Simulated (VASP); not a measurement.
Crystal: Cs2NaBrF6.

```
F Br Cs Na
1.0
     0.00000    4.59138    4.59138
     4.59138    0.00000    4.59138
     4.59138    4.59138    0.00000
F Br Cs Na
6 1 2 1
Direct
  0.75000 0.25000 0.25000
  0.25000 0.75000 0.25000
  0.25000 0.75000 0.75000
  0.75000 0.25000 0.75000
  0.25000 0.25000 0.75000
  0.75000 0.75000 0.25000
  0.00000 0.00000 0.00000
  0.25000 0.25000 0.25000
  0.75000 0.75000 0.75000
  0.50000 0.50000 0.50000
```

```yaml
Program: VASP 6.6.1
Task: relaxation of the atoms
Functional: PBEsol
Potentials_or_basis: VASP PAW PBE potentials, release 64 (F, Br, Cs_sv, Na_pv)
Cutoff: 520 eV
k_mesh: 6 × 6 × 6
Occupations: methfessel-paxton, width 0.0385 eV
Spin: no spin polarisation
```

At the start: pressure -3.3 GPa; volume 19.36 Å³/atom.

Problem. Where does the relaxation end?

Solution. Over 3 steps the energy falls by 14.8 meV/atom at a fixed cell; space group Fm-3m (No. 225, to 0.1 Å) before and after.

Step by step:
| step | energy change (eV) | largest force (eV/Å) | pressure (GPa) |
| --- | --- | --- | --- |
| 1 | 0.0000 | 0.5889 | -3.27 |
| 2 | -0.0843 | 0.3972 | -2.95 |
| 3 | -0.1475 | 0.0123 | -2.13 |

Final structure:
```xyz
10
Lattice="0.0000 4.5914 4.5914 4.5914 0.0000 4.5914 4.5914 4.5914 0.0000" Properties=species:S:1:pos:R:3 pbc="T T T"
F     2.2140    4.5914    4.5914
F     4.5914    2.2140    4.5914
F     6.9687    4.5914    4.5914
F     4.5914    6.9687    4.5914
F     4.5914    4.5914    2.2140
F     4.5914    4.5914    6.9687
Br    0.0000    0.0000    0.0000
Cs    2.2957    2.2957    2.2957
Cs    6.8871    6.8871    6.8871
Na    4.5914    4.5914    4.5914
```

Caveat: the PAW data sets were made with another functional, which shifts forces and pressure a little.

Run time: the PBEsol relaxation behind this (10 atoms in its input) took 7.4 min of wall time on 2 MPI ranks of Intel Xeon Platinum 8259CL (Skylake/Cascade Lake). Command: `mpirun -np 2 vasp_std > vasp.out`. The host was shared with other jobs.
